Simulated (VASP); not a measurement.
# Sn8HO16 (a cell with a defect) in VASP: a series of runs

The runs below take Sn8HO16 (a cell with a defect) through single point, with PBE.

Everything below comes from runs of VASP 6.6.1. Logs are shortened: lines on timing, memory, paths and dates and some standing lists are left out, and cuts for length are marked.

**1. The cell of the first run**

The cell holds a defect, 25 atoms: a = 6.827 Å, b = 6.827 Å, c = 6.476 Å, α = 90.00°, β = 90.00°, γ = 90.00°.

**2. Single point, PBE, collinear spin**

The input, INCAR:

```
SYSTEM = Sn8HO16
PREC = Accurate
ENCUT = 520
EDIFF = 1E-6
ISMEAR = -1
SIGMA = 0.01
LREAL = .FALSE.
LASPH = .TRUE.
NELM = 200
ALGO = Normal
ISIF = 2
LWAVE = .FALSE.
LCHARG = .FALSE.
ISPIN = 2
MAGMOM = 0.03 0.03 0.03 0.02 0.02 0.03 0.03 0.03 0.03 0.02 0.02 0.02 0.03 0.02 0.01 0.02 0.02 0.02 0.02 0.02 0.02 0.02 0.03 0.02 0
LORBIT = 11
NUPDOWN = 1.0
GGA = PE
NBANDS = 126
GGA_COMPAT = .FALSE.
```

The input, KPOINTS:

```
regular mesh
0
G
  1 1 1
  0 0 0
```

The input, POSCAR:

```
Sn8HO16
1.0
    4.8274600300      4.8274600300      0.0000000000
   -4.8274600300      4.8274600300      0.0000000000
    0.0000000000      0.0000000000      6.4759066800
Sn O H
8 16 1
Direct
   -0.0086767161      0.5238294019      0.2452572402
    0.5103283061     -0.0072185994      0.2452754616
    0.0071278684     -0.0025210980     -0.0129251399
    0.4948436621      0.4994955909     -0.0061142018
   -0.0047232913      0.4986124142      0.7452573421
    0.5075447512      0.0005004702      0.7452766444
    0.0071368794     -0.0025417093      0.5034888798
    0.4948575411      0.4995113341      0.4966587937
   -0.0196751500      0.8243803108      0.2452756160
    0.4518227984      0.2999070921      0.2452842634
    0.0583238387      0.2087381343      0.2452706746
    0.5259595075      0.6888161641      0.2452668141
    0.3119686110     -0.0209470403     -0.0047908349
    0.8023408741      0.4767847866     -0.0008835828
    0.1883260544      0.5265623090     -0.0044693356
    0.7030396894      0.0260662956     -0.0022903357
   -0.0225665255      0.8030326457      0.7452923951
    0.4799532229      0.3058722373      0.7452630556
    0.0222911219      0.1938477987      0.7452701588
    0.5234279485      0.6946432449      0.7452801960
    0.3119676788     -0.0209113073      0.4953405227
    0.8023507136      0.4767647967      0.4914068651
    0.1883323724      0.5266521078      0.4949910736
    0.7030404144      0.0260040475      0.4928483620
    0.2053527101      0.2315983961      0.2452868885
```

Potentials or basis: VASP PAW PBE potentials, release 64 (Sn_d, O, H).

The run is started by

```bash
$ cat potpaw_PBE.64/Sn_d/POTCAR potpaw_PBE.64/O/POTCAR potpaw_PBE.64/H/POTCAR > POTCAR
$ mpirun -np 1 vasp_gam > vasp.out
```

OUTCAR:

```text
SYSTEM = Sn8HO16
   PREC = Accurate
   ENCUT = 520
   EDIFF = 1E-6
   ISMEAR = -1
   LREAL = .FALSE.
   LASPH = .TRUE.
   NELM = 200
   ISIF = 2
   ISPIN = 2
   LORBIT = 11
   NUPDOWN = 1.0
   GGA = PE

 ion  position               nearest neighbor table
   1  0.991  0.524  0.245-   9 2.05  14 2.08  22 2.08  15 2.10  23 2.10  11 2.20   5 3.24   5 3.24
                             3 3.64   7 3.64
   2  0.510  0.993  0.245-  12 2.08  24 2.09  16 2.09  21 2.11  13 2.11  10 2.13   6 3.24   6 3.24
                             8 3.74   4 3.74
   3  0.007  0.997  0.987-   9 2.06  17 2.06  19 2.06  13 2.09  16 2.09  11 2.24   7 3.13   7 3.34
                             1 3.64   5 3.75   6 3.75   6 3.76
   4  0.495  0.499  0.994-  18 2.09  12 2.09  20 2.10  15 2.10  14 2.11  10 2.14   8 3.22   8 3.26
                             2 3.74
   5  0.995  0.499  0.745-  17 2.08  19 2.09  15 2.10  23 2.10  22 2.11  14 2.11   1 3.24   1 3.24
                             7 3.75   3 3.75
   6  0.508  0.001  0.745-  20 2.09  18 2.09  13 2.10  21 2.10  24 2.12  16 2.12   2 3.24   2 3.24
                             3 3.75   7 3.75   7 3.76   3 3.76
   7  0.007  0.997  0.503-   9 2.06  17 2.06  19 2.06  21 2.09  24 2.09  11 2.24   3 3.13   3 3.34
                             1 3.64   5 3.75   6 3.75   6 3.76
   8  0.495  0.500  0.497-  18 2.09  12 2.09  20 2.10  23 2.10  22 2.11  10 2.14   4 3.22   4 3.26
                             2 3.74
   9  0.980  0.824  0.245-   1 2.05   7 2.06   3 2.06
  10  0.452  0.300  0.245-   2 2.13   8 2.14   4 2.14
  11  0.058  0.209  0.245-  25 1.02   1 2.20   3 2.24   7 2.24
  12  0.526  0.689  0.245-   2 2.08   8 2.09   4 2.09
  13  0.312  0.979  0.995-   3 2.09   6 2.10   2 2.11
  14  0.802  0.477  0.999-   1 2.08   4 2.11   5 2.11
  15  0.188  0.527  0.996-   5 2.10   4 2.10   1 2.10
  16  0.703  0.026  0.998-   3 2.09   2 2.09   6 2.12
  17  0.977  0.803  0.745-   3 2.06   7 2.06   5 2.08
  18  0.480  0.306  0.745-   8 2.09   4 2.09   6 2.09
  19  0.022  0.194  0.745-   7 2.06   3 2.06   5 2.09
  20  0.523  0.695  0.745-   6 2.09   4 2.10   8 2.10
  21  0.312  0.979  0.495-   7 2.09   6 2.10   2 2.11
  22  0.802  0.477  0.491-   1 2.08   8 2.11   5 2.11
  23  0.188  0.527  0.495-   5 2.10   8 2.10   1 2.10
  24  0.703  0.026  0.493-   2 2.09   7 2.09   6 2.12
  25  0.205  0.232  0.245-  11 1.02

  LATTYP: Found a simple tetragonal cell.
 ALAT       =     6.8270594462
 C/A-ratio  =     0.9485645659

  Lattice vectors:

 A1 = (   4.8274600300,   4.8274600300,   0.0000000000)
 A2 = (  -4.8274600300,   4.8274600300,   0.0000000000)
 A3 = (   0.0000000000,   0.0000000000,   6.4759066800)

Analysis of symmetry for initial positions (statically):
=====================================================================
 Subroutine PRICEL returns:
 Original cell was already a primitive cell.

 Routine SETGRP: Setting up the symmetry group for a
 simple tetragonal supercell.

 Subroutine GETGRP returns: Found  1 space group operations
 (whereof  1 operations were pure point group operations)
 out of a pool of 16 trial point group operations.

The static configuration has the point symmetry C_1 .

Analysis of symmetry for dynamics (positions and initial velocities):
=====================================================================
 Subroutine PRICEL returns:
 Original cell was already a primitive cell.

 Routine SETGRP: Setting up the symmetry group for a
 simple tetragonal supercell.

 Subroutine GETGRP returns: Found  1 space group operations
 (whereof  1 operations were pure point group operations)
 out of a pool of 16 trial point group operations.

The dynamic configuration has the point symmetry C_1 .

Analysis of structural, dynamic, and magnetic symmetry:
=====================================================================
 Subroutine PRICEL returns:
 Original cell was already a primitive cell.

 Routine SETGRP: Setting up the symmetry group for a
 simple tetragonal supercell.

 Subroutine GETGRP returns: Found  1 space group operations
 (whereof  1 operations were pure point group operations)
 out of a pool of 16 trial point group operations.

The overall configuration has the point symmetry C_1 .

 Subroutine INISYM returns: Found  1 space group operations
 (whereof  1 operations are pure point group operations),
 and found     1 'primitive' translations

----------------------------------------------------------------------------------------

                                     Primitive cell

  volume of cell :     301.8339

  direct lattice vectors                    reciprocal lattice vectors
     4.827460030  4.827460030  0.000000000     0.103574136  0.103574136  0.000000000
[... 102 lines left out ...]
   ISPIN  =      2    spin polarized calculation?
   LNONCOLLINEAR =      F non collinear calculations
   LSORBIT =      F    spin-orbit coupling
   LASPH  =      T    aspherical Exc in radial PAW
   ENCUT  =  520.0 eV  38.22 Ry    6.18 a.u.  12.69 12.69 12.04*2*pi/ulx,y,z
   NELM   =    200;   NELMIN=  2; NELMDL= -5     # of ELM steps
   EDIFF  = 0.1E-05   stopping-criterion for ELM
   LREAL  =      F    real-space projection
   EDIFFG = 0.1E-04   stopping-criterion for IOM
   NSW    =      0    number of steps for IOM
   IBRION =     -1    ionic relax: 0-MD 1-quasi-New 2-CG
   NFREE  =      0    steps in history (QN), initial steepest desc. (CG)
   ISIF   =      2    stress and relaxation
   ISYM   =      2    0-nonsym 1-usesym 2-fastsym
   POTIM  = 0.5000    time-step for ionic-motion
   TEBEG  =    0.0;   TEEND  =   0.0 temperature during run
   PSTRESS=    0.0 pullay stress
   NELECT =     209.0000    total number of electrons
   NUPDOWN=       1.0000    fix difference up-down
   EMIN   =  10.00;   EMAX   =-10.00  energy-range for DOS
   EFERMI =   0.00;   METHOD = LEGACY
   ISMEAR =    -1;   SIGMA  =   0.01  broadening in eV -4-tet -1-fermi 0-gaus
   EFERMI_NEDOS =   21; number of points for ismear=-14 and -15
   IALGO  =     38    algorithm
   IMIX   =      4    mixing-type and parameters
     AMIX     =   0.40;   BMIX     =  1.00
     AMIX_MAG =   1.60;   BMIX_MAG =  1.00
  volume/ion in A,a.u.               =      12.07        81.48
  Fermi-wavevector in a.u.,A,eV,Ry     =   1.448330  2.736947 28.540405  2.097661
  Thomas-Fermi vector in A             =   2.566183
   LORBIT       =     11    0 simple, 1 ext, 2 COOP (PROOUT), +10 PAW based schemes
   GGA     = PE    functional components
   LHFCALC =     F    Hartree Fock is set to
   AEXX    =    0.0000 exact exchange contribution
   IVDW    =     0    specifies the selected vdW correction
   LEPSILON=     F    determine dielectric tensor
   LRPA    =     F    only Hartree local field effects (RPA)
 spin polarized calculation
  energy-cutoff  :      520.00
  volume of cell :      301.83
 maximum number of plane-waves:      4061
 NGX is ok and might be reduce to    50

 number of electron     209.0000024 magnetization       1.0001282

 Free energy of the ion-electron system (eV)
  ---------------------------------------------------
  ext. energy  EPLUGINS =         0.00000000
  ---------------------------------------------------
  free energy    TOTEN  =      -150.81572131 eV

  energy without entropy =     -150.81572131  energy(sigma->0) =     -150.81572131

 E-fermi :   5.7260     XC(G=0): -11.0178

 val. band max:        6.2665447064   @ k =   0.0000   0.0000   0.0000
 cond. band min:       6.3824910004   @ k =   0.0000   0.0000   0.0000
 fundamental gap:      0.1159462939
 Fermi energy:         6.5415832299

 spin component 1

 k-point     1 :       0.0000    0.0000    0.0000
  band No.  band energies     occupation
      1     -15.4553      1.00000
      2     -15.3917      1.00000
      3     -15.0705      1.00000
      4     -15.0618      1.00000
      5     -15.0518      1.00000
      6     -14.9864      1.00000
[... 108 lines left out ...]
    115      12.5139      0.00000
    116      12.6126      0.00000
 Fermi energy:         5.7260316782

 spin component 2

 k-point     1 :       0.0000    0.0000    0.0000
  band No.  band energies     occupation
      1     -15.4318      1.00000
      2     -15.3682      1.00000
      3     -15.0498      1.00000
      4     -15.0390      1.00000
      5     -15.0295      1.00000
      6     -14.9651      1.00000
[... 108 lines left out ...]
    115      12.6053      0.00000
    116      12.7053      0.00000
 [bands above 116 left out]

------------------------ aborting loop because EDIFF is reached ----------------------------------------

  FORCE on cell =-STRESS in cart. coord.  units (eV):
  Direction    XX          YY          ZZ          XY          YZ          ZX
  --------------------------------------------------------------------------------------
  -------------------------------------------------------------------------------------
  Total       12.1009853      6.0519005     12.4820111     -3.5904272     -0.0003361      0.0000833
  in kB       64.2337633     32.1243545     66.2563026    -19.0585020     -0.0017843      0.0004423
  external PRESSURE =      54.2048068 kB  Pullay stress =       0.0000000 kB

 VOLUME and BASIS-vectors are now :
 -----------------------------------------------------------------------------
  energy-cutoff  :      520.00
  volume of cell :      301.83
      direct lattice vectors                 reciprocal lattice vectors
     4.827460030  4.827460030  0.000000000     0.103574136  0.103574136  0.000000000
    -4.827460030  4.827460030  0.000000000    -0.103574136  0.103574136  0.000000000
     0.000000000  0.000000000  6.475906680     0.000000000  0.000000000  0.154418532

 POSITION                                       TOTAL-FORCE (eV/Angst)
 -----------------------------------------------------------------------------------
      2.25681      7.31434      1.58826        -0.003384     -0.005900      0.000256
     -2.32902      7.25620      1.58838         0.004140     -0.002083      0.000202
     -4.78088      4.84970      6.39220        -0.004548      0.002156      0.011629
     -0.02246      4.80013      6.43631         0.000470      0.000759     -0.000339
      2.39763      7.21169      4.82622        -0.006841     -0.000518      0.000662
      2.44774      2.45257      4.82634         0.006345      0.006240      0.000048
[... 17 lines left out ...]
      3.26837      3.51943      3.19164         0.000371      0.015395     -0.000162
     -0.12670      2.10936      1.58845         0.053175      0.074407     -0.000239
 -----------------------------------------------------------------------------------
    total drift:                               -0.000570      0.002697     -0.000449

  FREE ENERGIE OF THE ION-ELECTRON SYSTEM (eV)
  ---------------------------------------------------
  free  energy   TOTEN  =      -150.8157213109 eV

  energy  without entropy=     -150.8157213109  energy(sigma->0) =     -150.81572131

 total charge

# of ion       s       p       d       tot
------------------------------------------
    1        0.915   1.038  10.310  12.263
    2        0.904   1.036  10.308  12.248
    3        0.902   1.054  10.315  12.271
    4        0.895   1.033  10.302  12.229
    5        0.893   1.034  10.307  12.235
    6        0.892   1.026  10.301  12.219
[... 17 lines left out ...]
   24        1.568   3.476   0.000   5.044
   25        0.554   0.115   0.000   0.670
--------------------------------------------------
tot         32.859  64.167  82.458 179.484

 magnetization (x)

# of ion       s       p       d       tot
------------------------------------------
    1        0.054   0.002   0.001   0.057
    2        0.055   0.002   0.001   0.058
    3        0.061   0.003   0.001   0.065
    4        0.054   0.002   0.001   0.057
    5        0.057   0.003   0.001   0.061
    6        0.060   0.003   0.001   0.064
[... 17 lines left out ...]
   24        0.014   0.007   0.000   0.022
   25        0.002   0.000   0.000   0.002
--------------------------------------------------
tot          0.680   0.151   0.007   0.837
```

Run time: 1.9 min. Hardware: 1 thread of Intel Xeon 8481C, shared host; peak memory 0.45 GiB.

Results:

```
Free energy                                           : -150.8157 eV
Pressure                                              : 5.4 GPa
Largest force                                         : 0.091 eV/Å
Net moment                                            : 1.00 μB per cell
Site moments                                          : Sn +0.06, +0.07 (each value once); O +0.02, +0.03, +0.01 (each value once); H +0.00 μB
Valence electrons inside the program's atomic spheres : Sn 12.26, 12.25, 12.27, 12.23, 12.22 (each value once); O 5.07, 5.03, 5.13, 5.05, 5.04 (each value once); H 0.67
```

Forces in eV/Å, atoms in the order of the input:
```
Sn  -0.003 -0.006  0.000
Sn   0.004 -0.002  0.000
Sn  -0.005  0.002  0.012
Sn   0.000  0.001  0.000
Sn  -0.007 -0.001  0.001
Sn   0.006  0.006  0.000
Sn  -0.005  0.002 -0.012
Sn   0.000  0.000  0.000
O   -0.005 -0.004 -0.001
O   -0.005 -0.027 -0.001
O   -0.032 -0.050  0.001
O    0.000  0.013  0.000
O   -0.008 -0.010  0.009
O   -0.006 -0.023 -0.002
O    0.012  0.015  0.006
O    0.001  0.015  0.000
O    0.018 -0.031 -0.001
O    0.012 -0.020  0.000
O   -0.022  0.030  0.000
O   -0.009  0.019  0.000
O   -0.007 -0.010 -0.009
O   -0.006 -0.023  0.002
O    0.013  0.014 -0.006
O    0.000  0.015  0.000
H    0.053  0.074  0.000
```

Stress tensor (GPa, compression positive):
```
 6.42 -1.91  0.00
-1.91  3.21  0.00
 0.00  0.00  6.63
```

Caveat: the k points lie up to 0.97 Å⁻¹ apart, too coarse for converged energies, forces and pressures; spin-orbit coupling is left out, which moves the levels of the heavy elements; the total moment is fixed, so each spin has its own Fermi level and the state may be an excited one.

**3. Single point, PBE**

The input, INCAR:

```
ALGO     = Normal         # electronic algorithm
EDIFF    = 1E-6           # SCF threshold, eV
ENCUT    = 520            # plane-wave cutoff, eV
GGA      = PE             # functional
GGA_COMPAT= False        
ISIF     = 2              # what is computed and relaxed
ISMEAR   = -1             # smearing method
LASPH    = True           # aspherical terms in the spheres
LCHARG   = True           # write CHGCAR
LELF     = True           # ELF
LREAL    = False          # projectors in reciprocal space
LVHAR    = True         
LWAVE    = False          # write WAVECAR
NBANDS   = 122            # bands
NELECT   = 208.0        
NELM     = 120            # most SCF steps
PREC     = Accurate       # precision mode
SIGMA    = 0.01           # smearing width, eV
```

The input, KPOINTS:

```
k-points
0
Gamma
  1 1 1
```

The input, POSCAR:

```
Sn8HO16
1.0
    4.8274600300      4.8274600300      0.0000000000
   -4.8274600300      4.8274600300      0.0000000000
    0.0000000000      0.0000000000      6.4759066800
Sn O H
8 16 1
Direct
   -0.0090502349      0.5233411996      0.2452540655
    0.5101834415     -0.0077808475      0.2451817874
    0.0063243144     -0.0035476056     -0.0129838029
    0.4947550123      0.4992773733     -0.0060860355
   -0.0046667056      0.4979367061      0.7452442324
    0.5064785307      0.0002488035      0.7451980595
    0.0063170519     -0.0034764188      0.5034596099
    0.4947385964      0.4992811219      0.4966073837
   -0.0230706473      0.8246013918      0.2452483279
    0.4504746562      0.3003755693      0.2452388048
    0.0560910083      0.2063913162      0.2452591717
    0.5297166221      0.6877255509      0.2452658897
    0.3119906929     -0.0246339603     -0.0044242224
    0.8031866010      0.4736398793     -0.0011447223
    0.1873744021      0.5291115703     -0.0042607651
    0.7015843504      0.0282437514     -0.0029351112
   -0.0256007266      0.8032465281      0.7452012349
    0.4751993660      0.3062718920      0.7452577862
    0.0255338073      0.1921345474      0.7452775500
    0.5264771028      0.6935425932      0.7452348659
    0.3120001026     -0.0245773857      0.4948315955
    0.8031945584      0.4737196399      0.4916826531
    0.1874024538      0.5289737070      0.4947455514
    0.7015292184      0.0283363191      0.4933000514
    0.2025346374      0.2293479680      0.2454126738
```

Potentials or basis: VASP PAW PBE potentials, release 64 (Sn_d, O, H).

The run is started by

```bash
$ cat potpaw_PBE.64/Sn_d/POTCAR potpaw_PBE.64/O/POTCAR potpaw_PBE.64/H/POTCAR > POTCAR
$ mpirun -np 1 vasp_gam > vasp.out
```

Wall time 87 s (1 thread of Intel Xeon 8481C, shared host); peak memory 0.33 GiB.

It converged, with:

| Property | Result |
| --- | --- |
| Free energy | -157.1106 eV |
| Largest force | 0.088 eV/Å |

Forces on the atoms (eV/Å):
```
Sn  -0.013 -0.023  0.000
Sn  -0.008  0.013  0.001
Sn  -0.009  0.011  0.017
Sn   0.003 -0.001  0.001
Sn   0.001  0.008  0.001
Sn   0.004 -0.001  0.000
Sn  -0.010  0.008 -0.017
Sn   0.007  0.000 -0.003
O    0.000 -0.007  0.001
O    0.001 -0.015  0.000
O   -0.033 -0.049  0.001
O    0.006 -0.002 -0.002
O   -0.003 -0.010  0.009
O   -0.006 -0.018 -0.002
O    0.011  0.016  0.011
O   -0.005  0.011  0.000
O    0.019 -0.035  0.001
O    0.006 -0.018  0.000
O   -0.018  0.024 -0.002
O   -0.008  0.022  0.001
O   -0.005 -0.013 -0.009
O   -0.005 -0.020  0.000
O    0.008  0.015 -0.010
O    0.000  0.015  0.004
H    0.056  0.068 -0.003
```

Levels at points of the mesh, in eV from the Fermi level:
```csv
k point,band 100,band 101,band 102,band 103,band 104,band 105,band 106,band 107,band 108,band 109
"(0.00, 0.00, 0.00)",-0.68,-0.62,-0.57,-0.52,-0.25,0.69,4.09,4.22,4.27,4.33
```

Caveat: the k points lie up to 0.97 Å⁻¹ apart, too coarse for converged energies, forces and pressures; the cell carries a net charge on a neutralising background, which shifts energy and pressure; the cell is charged against a uniform background, so pressure and absolute levels hang on convention; spin-orbit coupling is left out, which moves the levels of the heavy elements.
